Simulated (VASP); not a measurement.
# Pb3O2 (R-3m) in VASP: single point with PBE

Aim: the single point of Pb3O2 with PBE.

Everything below comes from runs of VASP 6.6.1. Logs are shortened: lines on timing, memory, paths and dates and some standing lists are left out, and cuts for length are marked.

## (1) The cell of the first run

It takes space group R-3m (No. 166, trigonal). The conventional cell has a = 3.526 Å, b = 3.526 Å, c = 28.810 Å, α = 90.00°, β = 90.00°, γ = 120.00°. Within 3.6 Å of Pb (site symmetry -3m) lie 6 O at 2.62 Å and 6 Pb at 3.53 Å. Within 3.9 Å of Pb (site symmetry 3m) lie 3 O at 2.59 Å and 12 Pb at 3.53 to 3.84 Å. O (site symmetry 3m) has 6 Pb at 2.59 to 2.62 Å and 6 O at 3.53 Å within 3.6 Å.

## (2) Single point, PBE

Input file INCAR:

```
  PREC = Accurate
  ENCUT = 520
  EDIFF = 1E-6
  ISMEAR = 0
  SIGMA = 0.1
  LREAL = F
  LASPH = T
  NELM = 80
  ALGO = Normal
  ISIF = 2
  LWAVE = F
  LCHARG = F
  GGA = PE
  NBANDS = 35
```

Input file KPOINTS:

```
regular mesh
0
Gamma
  6 6 6
```

Input file POSCAR:

```
Pb3O2
1.0
    1.7630304871      1.0178861263      9.6034627153
   -1.7630304871      1.0178861263      9.6034627153
    0.0000000000     -2.0357722527      9.6034627153
Pb O
3 2
Direct
    0.0000000000      0.0000000000      0.0000000000
    0.2204282407      0.2204282407      0.2204282407
    0.7795717593      0.7795717593      0.7795717593
    0.3903834151      0.3903834151      0.3903834151
    0.6096165849      0.6096165849      0.6096165849
```

Potentials or basis: VASP PAW PBE potentials, release 64 (Pb_d, O).

Started as:

```console
> cat potpaw_PBE.64/Pb_d/POTCAR potpaw_PBE.64/O/POTCAR > POTCAR
> mpirun -np 1 vasp_std > vasp.out
```

OUTCAR:

```text
PREC = Accurate
   ENCUT = 520
   EDIFF = 1E-6
   ISMEAR = 0
   LREAL = F
   LASPH = T
   NELM = 80
   ISIF = 2
   GGA = PE

 ion  position               nearest neighbor table
   1  0.000  0.000  0.000-   5 2.62   5 2.62   4 2.62   4 2.62   5 2.62   4 2.62   2 3.84   3 3.84
                             2 3.84   3 3.84   2 3.84   3 3.84
   2  0.220  0.220  0.220-   5 2.59   5 2.59   5 2.59   3 3.71   3 3.71   3 3.71   1 3.84   1 3.84
                             1 3.84
   3  0.780  0.780  0.780-   4 2.59   4 2.59   4 2.59   2 3.71   2 3.71   2 3.71   1 3.84   1 3.84
                             1 3.84
   4  0.390  0.390  0.390-   3 2.59   3 2.59   3 2.59   1 2.62   1 2.62   1 2.62
   5  0.610  0.610  0.610-   2 2.59   2 2.59   2 2.59   1 2.62   1 2.62   1 2.62

  LATTYP: Found a trigonal (rhomboedric) cell.
 ALAT       =     9.8168663426
 COS(alpha) =     0.9354934397

  Lattice vectors:

 A1 = (   1.7630304871,   1.0178861263,   9.6034627153)
 A2 = (  -1.7630304871,   1.0178861263,   9.6034627153)
 A3 = (   0.0000000000,  -2.0357722527,   9.6034627153)

Analysis of symmetry for initial positions (statically):
=====================================================================
 Subroutine PRICEL returns:
 Original cell was already a primitive cell.

 Routine SETGRP: Setting up the symmetry group for a
 trigonal (rhombohedral) supercell.

 Subroutine GETGRP returns: Found 12 space group operations
 (whereof 12 operations were pure point group operations)
 out of a pool of 12 trial point group operations.

The static configuration has the point symmetry D_3d.

Analysis of symmetry for dynamics (positions and initial velocities):
=====================================================================
 Subroutine PRICEL returns:
 Original cell was already a primitive cell.

 Routine SETGRP: Setting up the symmetry group for a
 trigonal (rhombohedral) supercell.

 Subroutine GETGRP returns: Found 12 space group operations
 (whereof 12 operations were pure point group operations)
 out of a pool of 12 trial point group operations.

The dynamic configuration has the point symmetry D_3d.

 Subroutine INISYM returns: Found 12 space group operations
 (whereof 12 operations are pure point group operations),
 and found     1 'primitive' translations

----------------------------------------------------------------------------------------

[... 99 lines left out ...]
   LREAL  =      F    real-space projection
   EDIFFG = 0.1E-04   stopping-criterion for IOM
   NSW    =      0    number of steps for IOM
   IBRION =     -1    ionic relax: 0-MD 1-quasi-New 2-CG
   NFREE  =      0    steps in history (QN), initial steepest desc. (CG)
   ISIF   =      2    stress and relaxation
   ISYM   =      2    0-nonsym 1-usesym 2-fastsym
   POTIM  = 0.5000    time-step for ionic-motion
   TEBEG  =    0.0;   TEEND  =   0.0 temperature during run
   PSTRESS=    0.0 pullay stress
   NELECT =      54.0000    total number of electrons
   NUPDOWN=      -1.0000    fix difference up-down
   EMIN   =  10.00;   EMAX   =-10.00  energy-range for DOS
   EFERMI =   0.00;   METHOD = LEGACY
   ISMEAR =     0;   SIGMA  =   0.10  broadening in eV -4-tet -1-fermi 0-gaus
   EFERMI_NEDOS =   21; number of points for ismear=-14 and -15
   IALGO  =     38    algorithm
   IMIX   =      4    mixing-type and parameters
     AMIX     =   0.40;   BMIX     =  1.00
     AMIX_MAG =   1.60;   BMIX_MAG =  1.00
  volume/ion in A,a.u.               =      20.68       139.56
  Fermi-wavevector in a.u.,A,eV,Ry     =   1.318338  2.491297 23.647124  1.738015
  Thomas-Fermi vector in A             =   2.448315
   LORBIT       =      0    0 simple, 1 ext, 2 COOP (PROOUT), +10 PAW based schemes
   GGA     = PE    functional components
   LHFCALC =     F    Hartree Fock is set to
   AEXX    =    0.0000 exact exchange contribution
   IVDW    =     0    specifies the selected vdW correction
   LEPSILON=     F    determine dielectric tensor
   LRPA    =     F    only Hartree local field effects (RPA)
 non-spin polarized calculation
 Gauss-broadening in eV      SIGMA  =   0.10
  energy-cutoff  :      520.00
  volume of cell :      103.40
 maximum number of plane-waves:      2855
 NGX is ok and might be reduce to    80

 number of electron      54.0000003 magnetization

 Free energy of the ion-electron system (eV)
  ---------------------------------------------------
  ext. energy  EPLUGINS =         0.00000000
  ---------------------------------------------------
  free energy    TOTEN  =       -23.77591419 eV

  energy without entropy =      -23.75956800  energy(sigma->0) =      -23.76774110

 E-fermi :   6.9881     XC(G=0): -10.4398

 val. band max:        6.9868239917   @ k =  -0.3333   0.1667   0.0000
 cond. band min:       7.0292406518   @ k =   0.5000   0.3333   0.0000
 fundamental gap:      0.0424166602
 Fermi energy:         6.9881006288

 k-point     1 :       0.0000    0.0000    0.0000
  band No.  band energies     occupation
      1     -11.3318      2.00000
      2     -11.0559      2.00000
      3     -10.1718      2.00000
      4     -10.1668      2.00000
      5     -10.0974      2.00000
      6     -10.0974      2.00000
[... 901 lines left out ...]
     34      11.2645      0.00000
     35      12.0395      0.00000

 [... further k-points ...]

------------------------ aborting loop because EDIFF is reached ----------------------------------------

  FORCE on cell =-STRESS in cart. coord.  units (eV):
  Direction    XX          YY          ZZ          XY          YZ          ZX
  --------------------------------------------------------------------------------------
  -------------------------------------------------------------------------------------
  Total        0.0251966      0.0251966      0.1043774      0.0000000     -0.0000000      0.0000000
  in kB        0.3904038      0.3904038      1.6172568      0.0000000     -0.0000000      0.0000000
  external PRESSURE =       0.7993548 kB  Pullay stress =       0.0000000 kB

 VOLUME and BASIS-vectors are now :
 -----------------------------------------------------------------------------
  energy-cutoff  :      520.00
  volume of cell :      103.40
      direct lattice vectors                 reciprocal lattice vectors
     1.763030487  1.017886126  9.603462715     0.283602583  0.163738028  0.034709702
    -1.763030487  1.017886126  9.603462715    -0.283602583  0.163738028  0.034709702
     0.000000000 -2.035772253  9.603462715     0.000000000 -0.327476055  0.034709702

 POSITION                                       TOTAL-FORCE (eV/Angst)
 -----------------------------------------------------------------------------------
      0.00000      0.00000      0.00000         0.000000     -0.000000     -0.000000
      0.00000     -0.00000      6.35062         0.000000      0.000000     -0.013804
      0.00000     -0.00000     22.45976         0.000000     -0.000000      0.013804
      0.00000     -0.00000     11.24710         0.000000     -0.000000      0.000552
      0.00000     -0.00000     17.56329         0.000000      0.000000     -0.000552
 -----------------------------------------------------------------------------------
    total drift:                                0.000000     -0.000000      0.000000

  FREE ENERGIE OF THE ION-ELECTRON SYSTEM (eV)
  ---------------------------------------------------
  free  energy   TOTEN  =       -23.7759141903 eV

  energy  without entropy=      -23.7595680018  energy(sigma->0) =      -23.76774110
```

OSZICAR:

```text
N       E                     dE             d eps       ncg     rms          rms(c)
DAV:   1     0.686888191601E+03    0.68689E+03   -0.26408E+04  2240   0.186E+03
DAV:   2     0.665373351533E+02   -0.62035E+03   -0.60064E+03  2349   0.501E+02
DAV:   3    -0.227144521688E+02   -0.89252E+02   -0.86337E+02  2772   0.215E+02
DAV:   4    -0.281160277995E+02   -0.54016E+01   -0.53393E+01  2718   0.538E+01
DAV:   5    -0.282894959301E+02   -0.17347E+00   -0.17324E+00  2686   0.959E+00    0.123E+01
DAV:   6    -0.246333961425E+02    0.36561E+01   -0.26234E+01  3166   0.331E+01    0.845E+00
DAV:   7    -0.237821489736E+02    0.85125E+00   -0.51651E+00  3246   0.160E+01    0.255E+00
DAV:   8    -0.238037391981E+02   -0.21590E-01   -0.70442E-01  2295   0.488E+00    0.132E+00
DAV:   9    -0.237841537532E+02    0.19585E-01   -0.10689E-01  3357   0.364E+00    0.724E-01
DAV:  10    -0.237753398614E+02    0.88139E-02   -0.46955E-02  3481   0.218E+00    0.112E-01
DAV:  11    -0.237759060872E+02   -0.56623E-03   -0.49579E-03  2938   0.707E-01    0.701E-02
DAV:  12    -0.237759540932E+02   -0.48006E-04   -0.34842E-04  2994   0.220E-01    0.526E-02
DAV:  13    -0.237759128721E+02    0.41221E-04   -0.11994E-04  3407   0.119E-01    0.123E-02
DAV:  14    -0.237759142996E+02   -0.14276E-05   -0.23394E-05  2287   0.334E-02    0.315E-03
DAV:  15    -0.237759141903E+02    0.10937E-06   -0.88837E-07  1135   0.915E-03
   1 F= -.23775914E+02 E0= -.23767741E+02  d E =-.163462E-01
```

Wall time 9.1 min (1 thread of AMD EPYC 9R45 (Zen 5), shared host); peak memory 0.88 GiB.

Results:

* Free energy: -23.7759 eV
* Pressure: 0.1 GPa
* Largest force: 0.014 eV/Å
* Band gap on the k mesh: zero (bands 27 and 28 overlap by 1.61 eV)

Forces on the atoms (eV/Å):
```
Pb   0.000  0.000  0.000
Pb   0.000  0.000 -0.014
Pb   0.000  0.000  0.014
O    0.000  0.000  0.001
O    0.000  0.000 -0.001
```

Caveat: spin-orbit coupling is left out, which moves the levels of the heavy elements.

The gap in the log of VASP goes by the Fermi energy; the results here count the filled bands.